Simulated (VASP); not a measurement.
Set up this calculation in VASP 6.6.1, as the native input.

```
Task                   : single point
Functional             : PBE
Potentials or basis    : VASP PAW PBE potentials, release 64 (Al, N)
Cutoff                 : 600 eV
k mesh                 : 3 × 3 × 3
Occupations            : gaussian, width 0.2 eV
Spin                   : no spin polarisation
Dipole correction      : no
Further INCAR settings : ALGO = Normal; EDIFF = 1e-06; NBANDS = 23
```

The structure of Al7N lies in POSCAR:

```
Al7N
1.0
    4.8400375998     -0.0000000025      0.0000000000
   -2.4200187978      4.1915955179      0.0000000000
    0.0000000000      0.0000000000      7.0148208442
Al N
7 1
Direct
    0.6681043901      0.0000000000      0.8070005116
    0.0000000000      0.6681043901      0.8070005116
    0.3318956099      0.3318956099      0.8070005116
    0.6681043901      0.0000000000      0.1929994884
    0.0000000000      0.6681043901      0.1929994884
    0.3318956099      0.3318956099      0.1929994884
    0.0000000000      0.0000000000      0.5000000000
    0.0000000000      0.0000000000      0.0000000000
```

The cell was generated, and may not be a known phase.

One way to write it, as run:

INCAR

```
ALGO = Normal
EDIFF = 1E-6
ENCUT = 600
GGA = PE
GGA_COMPAT = False
ISIF = 2
ISMEAR = 0
LASPH = True
LCHARG = True
LELF = True
LREAL = False
LVHAR = True
LWAVE = False
NBANDS = 23
NELM = 120
PREC = Accurate
SIGMA = 0.2
```

KPOINTS

```
k-points
0
Gamma
  3 3 3
```

Potentials or basis: VASP PAW PBE potentials, release 64 (Al, N).

Command:

```console
$ cat potpaw_PBE.64/Al/POTCAR potpaw_PBE.64/N/POTCAR > POTCAR
$ mpirun -np 1 vasp_std > vasp.out
```

Results of the run:

| Item | Value |
| --- | --- |
| Pressure | 0.0 GPa |
| Largest force | 0.026 eV/Å |
| Band gap on the k mesh | 0.10 eV |

Caveat: the k points lie up to 0.50 Å⁻¹ apart.

Wall time 32 s on 1 thread of Intel Xeon 8481C, with other jobs on the host, peak memory 0.27 GiB.
